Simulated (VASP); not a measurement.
Input of a VASP 6.6.1 run:

Contents of INCAR:

```
SYSTEM = GaP
PREC = Accurate
ENCUT = 500
EDIFF = 1E-6
ISMEAR = 0
SIGMA = 0.01
LREAL = .FALSE.
LASPH = .TRUE.
NELM = 120
ALGO = Normal
ISIF = 2
LWAVE = .FALSE.
LCHARG = .FALSE.
GGA = CA
NBANDS = 16
GGA_COMPAT = .FALSE.
```

File KPOINTS:

```
Automatic mesh
0
G
  10 10 10
  0 0 0
```

File POSCAR:

```
GaP
1.0
    0.0000000000      2.6113238221      2.6113238221
    2.6113238221      0.0000000000      2.6113238221
    2.6113238221      2.6113238221      0.0000000000
Ga P
1 1
Direct
    0.0000000000      0.0000000000      0.0000000000
    0.2500000000      0.2500000000      0.2500000000
```

Potentials or basis: VASP PAW LDA potentials, release 64 (Ga_d, P).

The run is started by

```bash
$ cat potpaw_LDA.64/Ga_d/POTCAR potpaw_LDA.64/P/POTCAR > POTCAR
$ mpirun -np 1 vasp_std > vasp.out
```

**Question.** Estimate the band gap on the k mesh.

**Answer.** 1.21 eV (least direct gap 2.72 eV).

**Question.** Predict the pressure.

**Answer.** 10.7 GPa.

Caveat: the cell stands under pressure. A k mesh can miss the band edges.

The LDA single point behind this (2 atoms in its input) took 14 s (wall time) on one MPI rank of Intel Xeon (Emerald Rapids). The host was shared with other jobs, which can slow a run.
